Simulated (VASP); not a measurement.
# Be2CdS3 (P-6m2) in VASP: relaxation of cell and atoms with PBE

Aim: the relaxation of cell and atoms of Be2CdS3 with PBE.

All numbers are computed with VASP 6.6.1; they aren't measurements. Logs are shortened: lines on timing, memory, paths and dates and some standing lists are left out, and cuts for length are marked.

## (1) The cell of the first run

It takes space group P-6m2 (No. 187, hexagonal). Conventional cell: a = 4.397 Å, b = 4.397 Å, c = 7.930 Å, α = 90.00°, β = 90.00°, γ = 120.00°. Within 3.1 Å of Be (site symmetry 3m) lie 3 S at 2.24 Å and 3 Cd at 3.05 Å. Within 2.9 Å of Cd (site symmetry -6m2) lie 6 S at 2.21 Å. S (site symmetry mm2) has 2 S at 1.84 Å and 2 Cd at 2.21 Å and 2 Be at 2.24 Å within 2.4 Å.

The cell was generated, and may not be a known phase.

## (2) Relaxation of cell and atoms, PBE

File INCAR:

```
PREC     = Accurate       # precision mode
ENCUT    = 600            # plane-wave cutoff, eV
EDIFF    = 1E-7           # SCF threshold, eV
ISMEAR   = 0              # smearing method
SIGMA    = 0.15           # smearing width, eV
LREAL    = F              # projectors in reciprocal space
LASPH    = T              # aspherical terms in the spheres
NELM     = 120            # most SCF steps
ALGO     = Normal         # electronic algorithm
ISIF     = 3              # what is computed and relaxed
LWAVE    = F              # write WAVECAR
LCHARG   = F              # write CHGCAR
GGA      = PE             # functional
IBRION   = 2              # ionic algorithm
NSW      = 36             # ionic steps
EDIFFG   = -0.08          # ionic threshold
GGA_COMPAT= F            
NELMIN   = 4
```

File KPOINTS:

```
regular mesh
0
Gamma
  3 3 2
```

File POSCAR:

```
Be2CdS3
1.0
    4.3967276400      0.0000000000      0.0000000000
   -2.1983638200      3.8076778300      0.0000000000
    0.0000000000      0.0000000000      7.9295641300
Be Cd S
2 1 3
Direct
    0.0000000000      0.0000000000      0.7878623300
    0.0000000000      0.0000000000      0.2121376700
    0.6666666700      0.3333333300      0.0000000000
    0.1939719200      0.8060280800      0.0000000000
    0.1939719200      0.3879438300      0.0000000000
    0.6120561700      0.8060280800      0.0000000000
```

Potentials or basis: VASP PAW PBE potentials, release 64 (Be, Cd, S).

On the command line:

```sh
> cat potpaw_PBE.64/Be/POTCAR potpaw_PBE.64/Cd/POTCAR potpaw_PBE.64/S/POTCAR > POTCAR
> mpirun -np 1 vasp_std > vasp.out
```

OUTCAR:

```text
PREC = Accurate
   ENCUT = 600
   EDIFF = 1E-7
   ISMEAR = 0
   LREAL = F
   LASPH = T
   NELM = 120
   ISIF = 3
   GGA = PE
   IBRION = 2
   NSW = 36
   EDIFFG = -0.08
   NELMIN = 4

 ion  position               nearest neighbor table
   1  0.000  0.000  0.788-   6 2.24   5 2.24   4 2.24   3 3.05   3 3.05   3 3.05
   2  0.000  0.000  0.212-   6 2.24   5 2.24   4 2.24   3 3.05   3 3.05   3 3.05
   3  0.667  0.333  0.000-   5 2.21   5 2.21   6 2.21   4 2.21   4 2.21   6 2.21   1 3.05   2 3.05
                             1 3.05   2 3.05   1 3.05   2 3.05
   4  0.194  0.806  0.000-   6 1.84   5 1.84   3 2.21   3 2.21   2 2.24   1 2.24   6 2.56   5 2.56

   5  0.194  0.388  0.000-   4 1.84   6 1.84   3 2.21   3 2.21   1 2.24   2 2.24   4 2.56   6 2.56

   6  0.612  0.806  0.000-   4 1.84   5 1.84   3 2.21   3 2.21   2 2.24   1 2.24   4 2.56   5 2.56

  LATTYP: Found a hexagonal cell.
 ALAT       =     4.3967276400
 C/A-ratio  =     1.8035149728

  Lattice vectors:

 A1 = (   4.3967276400,   0.0000000000,   0.0000000000)
 A2 = (  -2.1983638200,   3.8076778300,   0.0000000000)
 A3 = (   0.0000000000,   0.0000000000,   7.9295641300)

Analysis of symmetry for initial positions (statically):
=====================================================================
 Subroutine PRICEL returns:
 Original cell was already a primitive cell.

 Routine SETGRP: Setting up the symmetry group for a
 hexagonal supercell.

 Subroutine GETGRP returns: Found 12 space group operations
 (whereof 12 operations were pure point group operations)
 out of a pool of 24 trial point group operations.

The static configuration has the point symmetry D_3h.

Analysis of symmetry for dynamics (positions and initial velocities):
=====================================================================
 Subroutine PRICEL returns:
 Original cell was already a primitive cell.

 Routine SETGRP: Setting up the symmetry group for a
 hexagonal supercell.

 Subroutine GETGRP returns: Found 12 space group operations
 (whereof 12 operations were pure point group operations)
 out of a pool of 24 trial point group operations.

The dynamic configuration has the point symmetry D_3h.

 Subroutine INISYM returns: Found 12 space group operations
 (whereof 12 operations are pure point group operations),
 and found     1 'primitive' translations

----------------------------------------------------------------------------------------

                                     Primitive cell

  volume of cell :     132.7514

  direct lattice vectors                    reciprocal lattice vectors
     4.396727640  0.000000000  0.000000000     0.227441880  0.131313631  0.000000000
    -2.198363820  3.807677830  0.000000000     0.000000000  0.262627261  0.000000000
     0.000000000  0.000000000  7.929564130     0.000000000  0.000000000  0.126110336

  length of vectors
     4.396727640  4.396727640  7.929564130     0.262627261  0.262627261  0.126110336

  position of ions in fractional coordinates (direct lattice)
     0.000000000  0.000000000  0.787862330
     0.000000000  0.000000000  0.212137670
     0.666666670  0.333333330  0.000000000
     0.193971920  0.806028080  0.000000000
     0.193971920  0.387943830  0.000000000
     0.612056170  0.806028080  0.000000000

  ion indices of the primitive-cell ions
   primitive index   ion index
                 1           1
                 2           2
                 3           3
                 4           4
                 5           5
                 6           6

----------------------------------------------------------------------------------------

 KPOINTS: regular mesh

Automatic generation of k-mesh.
 Grid dimensions read from file:
 generate k-points for:    3    3    2

 Generating k-lattice:

  Cartesian coordinates                     Fractional coordinates (reciprocal lattice)
     0.075813960  0.043771210  0.000000000     0.333333333  0.000000000  0.000000000
     0.000000000  0.087542420  0.000000000     0.000000000  0.333333333  0.000000000
     0.000000000  0.000000000  0.063055168     0.000000000  0.000000000  0.500000000

  Length of vectors
     0.087542420  0.087542420  0.063055168

  Shift w.r.t. Gamma in fractional coordinates (k-lattice)
     0.000000000  0.000000000  0.000000000

 Subroutine IBZKPT returns following result:
 ===========================================

 Found      6 irreducible k-points:

 Following reciprocal coordinates:
            Coordinates               Weight
  0.000000  0.000000  0.000000      1.000000
  0.333333  0.000000  0.000000      6.000000
  0.333333  0.333333  0.000000      2.000000
  0.000000  0.000000  0.500000      1.000000
  0.333333  0.000000  0.500000      6.000000
  0.333333  0.333333  0.500000      2.000000
   k-points           NKPTS =      6   k-points in BZ     NKDIM =      6   number of bands    NBANDS=     21
   number of dos      NEDOS =    301   number of ions     NIONS =      6
   total plane-waves  NPLWV =  82944
   dimension x,y,z NGX =    36 NGY =   36 NGZ =   64
   dimension x,y,z NGXF=    72 NGYF=   72 NGZF=  128
   ions per type =               2   1   3
   NGX,Y,Z   is equivalent  to a cutoff of  13.61, 13.61, 13.42 a.u.
   NGXF,Y,Z  is equivalent  to a cutoff of  27.22, 27.22, 26.84 a.u.
 SYSTEM =  unknown system
   PREC   = accura    normal or accurate (medium, high low for compatibility)
   ISTART =      0    job   : 0-new  1-cont  2-samecut
   ICHARG =      2    charge: 1-file 2-atom 10-const
   ISPIN  =      1    spin polarized calculation?
   LNONCOLLINEAR =      F non collinear calculations
   LSORBIT =      F    spin-orbit coupling
   LASPH  =      T    aspherical Exc in radial PAW
   ENCUT  =  600.0 eV  44.10 Ry    6.64 a.u.   8.78  8.78 15.84*2*pi/ulx,y,z
   NELM   =    120;   NELMIN=  4; NELMDL= -5     # of ELM steps
   EDIFF  = 0.1E-06   stopping-criterion for ELM
   LREAL  =      F    real-space projection
   EDIFFG = -.8E-01   stopping-criterion for IOM
   NSW    =     36    number of steps for IOM
   IBRION =      2    ionic relax: 0-MD 1-quasi-New 2-CG
   NFREE  =      1    steps in history (QN), initial steepest desc. (CG)
   ISIF   =      3    stress and relaxation
   ISYM   =      2    0-nonsym 1-usesym 2-fastsym
   POTIM  = 0.5000    time-step for ionic-motion
   TEBEG  =    0.0;   TEEND  =   0.0 temperature during run
   PSTRESS=    0.0 pullay stress
   NELECT =      34.0000    total number of electrons
   NUPDOWN=      -1.0000    fix difference up-down
   EMIN   =  10.00;   EMAX   =-10.00  energy-range for DOS
   EFERMI =   0.00;   METHOD = LEGACY
   ISMEAR =     0;   SIGMA  =   0.15  broadening in eV -4-tet -1-fermi 0-gaus
   EFERMI_NEDOS =   21; number of points for ismear=-14 and -15
   IALGO  =     38    algorithm
   IMIX   =      4    mixing-type and parameters
     AMIX     =   0.40;   BMIX     =  1.00
     AMIX_MAG =   1.60;   BMIX_MAG =  1.00
  volume/ion in A,a.u.               =      22.13       149.31
  Fermi-wavevector in a.u.,A,eV,Ry     =   1.039652  1.964658 14.706223  1.080877
  Thomas-Fermi vector in A             =   2.174192
   LORBIT       =      0    0 simple, 1 ext, 2 COOP (PROOUT), +10 PAW based schemes
   GGA     = PE    functional components
   LHFCALC =     F    Hartree Fock is set to
   AEXX    =    0.0000 exact exchange contribution
   IVDW    =     0    specifies the selected vdW correction
   LEPSILON=     F    determine dielectric tensor
   LRPA    =     F    only Hartree local field effects (RPA)
 conjugate gradient relaxation of ions
 non-spin polarized calculation
 Gauss-broadening in eV      SIGMA  =   0.15
  energy-cutoff  :      600.00
  volume of cell :      132.75
 maximum number of plane-waves:      4460
 NGX is ok and might be reduce to    36

--------------------------------------- Ionic step        1  -------------------------------------------

 number of electron      34.0000005 magnetization

 Free energy of the ion-electron system (eV)
  ---------------------------------------------------
  ext. energy  EPLUGINS =         0.00000000
  ---------------------------------------------------
  free energy    TOTEN  =         0.02995450 eV

  energy without entropy =        0.10159560  energy(sigma->0) =        0.06577505

------------------------ aborting loop because EDIFF is reached ----------------------------------------

  FORCE on cell =-STRESS in cart. coord.  units (eV):
  Direction    XX          YY          ZZ          XY          YZ          ZX
  --------------------------------------------------------------------------------------
  -------------------------------------------------------------------------------------
  Total       67.9124611     67.9124611     -2.8326613      0.0000000      0.0000000      0.0000000
  in kB      819.6359086    819.6359087    -34.1874060      0.0000000      0.0000000      0.0000000
  external PRESSURE =     535.0281371 kB  Pullay stress =       0.0000000 kB
[... 101 lines left out ...]
  FREE ENERGIE OF THE ION-ELECTRON SYSTEM (eV)
  ---------------------------------------------------
  free  energy   TOTEN  =       -16.2126595864 eV

  energy  without entropy=      -16.1769096890  energy(sigma->0) =      -16.19478464

 E-fermi :   0.0493     XC(G=0):  -5.9648

 val. band max:       -0.1313191805   @ k =   0.0000   0.0000   0.5000
 cond. band min:       0.0733646861   @ k =   0.3333   0.0000   0.5000
 fundamental gap:      0.2046838666
 Fermi energy:         0.0492663433

 k-point     1 :       0.0000    0.0000    0.0000
  band No.  band energies     occupation
      1     -14.9118      2.00000
      2     -12.2506      2.00000
      3     -12.2506      2.00000
      4      -8.7227      2.00000
      5      -8.6931      2.00000
      6      -8.6931      2.00000
[... 118 lines left out ...]
      5      -8.7205      2.00000
      6      -8.7076      2.00000
[... 13 lines left out ...]
     20       1.4586      0.00000
     21       2.0497      0.00000

[... ionic steps 4 to 13 ...]

--------------------------------------- Ionic step       14  -------------------------------------------

 number of electron      34.0000023 magnetization

------------------------ aborting loop because EDIFF is reached ----------------------------------------

  FORCE on cell =-STRESS in cart. coord.  units (eV):
  Direction    XX          YY          ZZ          XY          YZ          ZX
  --------------------------------------------------------------------------------------
  -------------------------------------------------------------------------------------
  Total        0.6602516      0.6602516     -0.3808974      0.0000000      0.0000000     -0.0000000
  in kB        5.1681712      5.1681712     -2.9815039      0.0000000      0.0000000     -0.0000000
  external PRESSURE =       2.4516129 kB  Pullay stress =       0.0000000 kB
[... 65 lines left out ...]
  energy  without entropy=      -19.8073704106  energy(sigma->0) =      -19.85008474

--------------------------------------- Ionic step       16  -------------------------------------------

 number of electron      34.0000022 magnetization

 Free energy of the ion-electron system (eV)
  ---------------------------------------------------
  ext. energy  EPLUGINS =         0.00000000
  ---------------------------------------------------
  free energy    TOTEN  =       -19.89586609 eV

  energy without entropy =      -19.81115636  energy(sigma->0) =      -19.85351122

 E-fermi :  -0.0518     XC(G=0):  -6.3494

 val. band max:       -0.0673789165   @ k =   0.3333   0.0000   0.0000
 cond. band min:       0.0416957302   @ k =   0.0000   0.0000   0.0000
 fundamental gap:      0.1090746467
 Fermi energy:        -0.0517933835

 k-point     1 :       0.0000    0.0000    0.0000
  band No.  band energies     occupation
      1     -13.6610      2.00000
      2     -11.8522      2.00000
      3     -11.8522      2.00000
      4      -8.5311      2.00000
      5      -8.5006      2.00000
      6      -8.5006      2.00000
[... 166 lines left out ...]
  FREE ENERGIE OF THE ION-ELECTRON SYSTEM (eV)
  ---------------------------------------------------
  free  energy   TOTEN  =       -19.8958660907 eV

  energy  without entropy=      -19.8111563582  energy(sigma->0) =      -19.85351122

 reached required accuracy - stopping structural energy minimisation
```

Run time: 5.9 min. Hardware: 1 thread of Intel Xeon (Emerald Rapids), shared host; peak memory 0.29 GiB.

What came out:

| Property | Result |
| --- | --- |
| Free energy | -19.8959 eV |
| Relaxed volume | 34.26 Å³/atom |
| Relaxed cell | a = 6.287 Å, b = 6.287 Å, c = 6.006 Å, α = 90.00°, β = 90.00°, γ = 120.00° |
| Space group after relaxing (to 0.1 Å) | P-6m2 (No. 187) |
| Energy gained by relaxing | 3321.0 meV/atom |
| Ionic steps | 16 |
| Pressure after relaxing | 0.1 GPa |
| Largest force after relaxing | 0.063 eV/Å |
| Band gap on the k mesh | 0.04 eV |

Forces in eV/Å, atoms in the order of the input:
```
Be   0.000  0.000 -0.025
Be   0.000  0.000  0.025
Cd   0.000  0.000  0.000
S   -0.054  0.031  0.000
S    0.000 -0.063  0.000
S    0.054  0.031  0.000
```

The path:
```csv
step,energy change (eV),largest force (eV/Å),pressure (GPa),volume (Å³)
1,0.0000,10.5174,53.50,132.75
2,-15.5377,2.6279,-2.53,310.08
3,-16.2426,2.0895,0.78,215.93
4,-16.0686,2.1209,-1.60,258.59
5,-16.2238,2.0892,-1.04,241.42
6,-16.2629,2.0716,-0.60,233.23
7,-17.5827,2.2355,-1.53,231.60
8,-19.3553,2.2634,-3.51,219.56
9,-19.3056,2.3878,-3.23,224.72
10,-19.4294,2.1140,-3.37,222.89
11,-19.5852,3.0386,1.04,199.95
12,-19.8357,1.0558,-1.13,209.08
13,-19.8363,1.0402,-1.05,208.70
14,-19.9215,0.0245,0.25,204.68
15,-19.9228,0.1053,0.09,205.12
16,-19.9258,0.0625,0.10,205.57
```

Final structure:
```yaml
crystal:
  lattice:
    - [6.28658, 0.00000, 0.00000]
    - [-3.14329, 5.44434, 0.00000]
    - [0.00000, 0.00000, 6.00614]
  atoms:
    - { symbol: Be, position: [0.00000, 0.00000, 0.84153] }
    - { symbol: Be, position: [0.00000, 0.00000, 0.15847] }
    - { symbol: Cd, position: [0.66667, 0.33333, 0.00000] }
    - { symbol: S, position: [0.16436, 0.83564, 0.00000] }
    - { symbol: S, position: [0.16436, 0.32871, 0.00000] }
    - { symbol: S, position: [0.67129, 0.83564, 0.00000] }
```

Levels at points of the mesh, in eV from the valence-band top:
```
           k point  band 14  band 15  band 16  band 17  band 18  band 19  band 20  band 21
(0.00, 0.00, 0.00)    -2.17    -1.59    -0.39    -0.39     0.14     0.50     3.61     4.23
(0.00, 0.00, 0.50)    -2.23    -1.44    -0.39    -0.39     0.15     2.23     2.27     2.94
```

Caveat: the k points lie up to 0.52 Å⁻¹ apart in the final cell; the volume moved by over 15 % at a fixed basis, so the end points are rough; the smearing spreads over this small gap; semilocal functionals underestimate gaps, and a narrow one can read as zero; the relaxation stopped at a loose force limit of 0.08 eV/Å, so its end isn't a converged minimum. A k mesh can miss the band edges.

The gap in the log of VASP goes by the Fermi energy; the results here count the filled bands.